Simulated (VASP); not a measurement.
LiGeN:

```
Li Ge N
1.0
     1.78767   -3.59150    0.00000
     1.78767    3.59150    0.00000
     0.00000    0.00000    3.09097
Li Ge N
1 1 1
Direct
  0.50000 0.50000 0.50000
  0.00000 0.00000 0.00000
  0.50000 0.50000 0.00000
```

The cell was generated, and may not be a known phase.

| Property | Result |
| --- | --- |
| Program | VASP 6.6.1 |
| Task | relaxation of cell and atoms |
| Functional | PBE |
| Potentials or basis | VASP PAW PBE potentials, release 64 (Li_sv, Ge_d, N) |
| Cutoff | 750 eV |
| k mesh | 4 × 4 × 5 |
| Occupations | gaussian, width 0.15 eV |
| Spin | no spin polarisation |

At the start: pressure 39.0 GPa; volume 13.23 Å³/atom.

Question: How do energy, volume and symmetry change on relaxing?

Answer: Over 26 steps the energy falls by 886.4 meV/atom and the volume is 13.16 Å³/atom (-0.5 %); space group Cmmm (No. 65, to 0.1 Å) before and after.

Step by step:
| step | energy change (eV) | largest force (eV/Å) | pressure (GPa) | volume (Å³) |
| --- | --- | --- | --- | --- |
| 1 | 0.0000 | 0.0000 | 39.05 | 39.69 |
| 2 | -1.9601 | 0.0000 | -6.16 | 60.26 |
| 3 | -2.0769 | 0.0000 | 0.41 | 53.77 |
| 4 | -2.0857 | 0.0000 | -1.44 | 55.29 |
| 5 | -2.0859 | 0.0000 | -1.05 | 54.95 |
| 6 | -2.1412 | 0.0000 | 0.40 | 54.16 |
| 7 | -2.1432 | 0.0000 | 0.79 | 53.96 |
| 8 | -2.1508 | 0.0000 | -0.16 | 54.54 |
| 9 | -2.1516 | 0.0000 | -0.49 | 54.78 |
| 10 | -2.1542 | 0.0000 | -0.49 | 54.40 |
| 11 | -2.1627 | 0.0000 | -0.54 | 53.27 |
| 12 | -2.1846 | 0.0000 | -0.56 | 51.00 |
| 13 | -2.2829 | 0.0000 | -0.45 | 46.42 |
| 14 | -2.5987 | 0.0000 | 5.18 | 37.11 |
| 15 | -2.5869 | 0.0000 | 2.67 | 39.13 |
| 16 | -2.6034 | 0.0000 | 4.29 | 37.74 |
| 17 | -2.6039 | 0.0000 | 4.36 | 37.69 |
| 18 | -2.6051 | 0.0000 | 4.48 | 37.56 |
| 19 | -2.6060 | 0.0000 | 4.78 | 37.30 |
| 20 | -2.6073 | 0.0000 | 4.67 | 37.33 |
| 21 | -2.6112 | 0.0000 | 4.47 | 37.41 |
| 22 | -2.6183 | 0.0000 | 4.09 | 37.56 |
| 23 | -2.6308 | 0.0000 | 3.32 | 37.87 |
| 24 | -2.6488 | 0.0000 | 1.89 | 38.49 |
| 25 | -2.6583 | 0.0000 | -0.85 | 39.75 |
| 26 | -2.6591 | 0.0000 | -0.26 | 39.48 |

Final structure:
```
Li Ge N
1.0
     2.11645   -2.37612    0.00000
     2.11645    2.37612    0.00000
     0.00000    0.00000    3.92481
Li Ge N
1 1 1
Direct
  0.50000 0.50000 0.50000
  0.00000 0.00000 0.00000
  0.50000 0.50000 0.00000
```

Caveat: the k points lie up to 0.50 Å⁻¹ apart in the final cell, too coarse for converged energies and pressures of a metal; a cell axis changed by over 15 % at a fixed basis, so the end point is rough.

The PBE cell relaxation behind this (3 atoms in its input) took 8 min of wall time on one MPI rank of Intel Xeon 8481C. Command: `mpirun -np 1 vasp_std > vasp.out`. The host was shared with other jobs.
